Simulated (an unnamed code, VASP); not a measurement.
**One calculation of RbSrCl3, two programs**

The input INCAR:

```
SYSTEM = RbSrCl3
PREC = Accurate
ENCUT = 520
EDIFF = 1E-6
ISMEAR = 0
SIGMA = 0.05
LREAL = .False.
LASPH = .True.
NELM = 60
ALGO = Normal
ISIF = 2
LWAVE = .False.
LCHARG = .False.
GGA = CA
NBANDS = 28
```

File KPOINTS:

```
regular mesh
0
Gamma
  6 6 6
  0 0 0
```

The input POSCAR:

```
RbSrCl3
1.0
    5.0750854099      0.0000000000      0.0000000000
    0.0000000000      5.0750854099      0.0000000000
    0.0000000000      0.0000000000      7.1761707695
Rb Sr Cl
1 1 3
Direct
    0.5000000000      0.5000000000      0.5000000000
    0.0000000000      0.0000000000      0.0000000000
    0.5000000000      0.0000000000      0.0000000000
    0.0000000000      0.5000000000      0.0000000000
    0.0000000000      0.0000000000      0.5000000000
```

Input for the unnamed code:

```yaml
crystal:
  lattice:
    - [5.0750854099, 0.0, 0.0]
    - [0.0, 5.0750854099, 0.0]
    - [0.0, 0.0, 7.1761707695]
  atoms:
    - { symbol: Rb, position: [0.5, 0.5, 0.5] }
    - { symbol: Sr, position: [0.0, 0.0, 0.0] }
    - { symbol: Cl, position: [0.5, 0.0, 0.0] }
    - { symbol: Cl, position: [0.0, 0.5, 0.0] }
    - { symbol: Cl, position: [0.0, 0.0, 0.5] }
basis:
  ecutwfc: 420
kpoints:
  mp_grid: { grid: [6, 6, 6] }
hamiltonian:
  xc: lda
scf:
  occupations: { method: gaussian, width: 0.05 }
output:
  forces: true
  stress: true
  eigenvalues: true
```

Alike in both runs: task single point; functional LDA; k mesh 6 × 6 × 6; occupations gaussian, width 0.05 eV; no spin polarisation.

|  | VASP | unnamed code |
| --- | --- | --- |
| version | VASP 6.6.1 | unnamed code |
| potentials or method | VASP PAW LDA potentials, release 64 (Rb_sv, Sr_sv, Cl) | scalar-relativistic, plane waves, PAW |
| plane-wave cutoff (eV) | 520 | 420 |
| valence electrons in the cell | 40 | 40 |

```tsv
	VASP	unnamed code	unnamed code less VASP
gap on the k mesh at the Fermi level (eV)	3.67	3.67	-0.002
least direct gap on the mesh (eV)	3.89	3.91	+0.022
pressure (GPa)	2.8	2.6	-0.16
traceless stress, the component that is largest in VASP (GPa)	-6.64	-6.44	+0.199
```

LDA's correlation is that of Perdew and Zunger in VASP and of Perdew and Wang (1992) in the unnamed code.
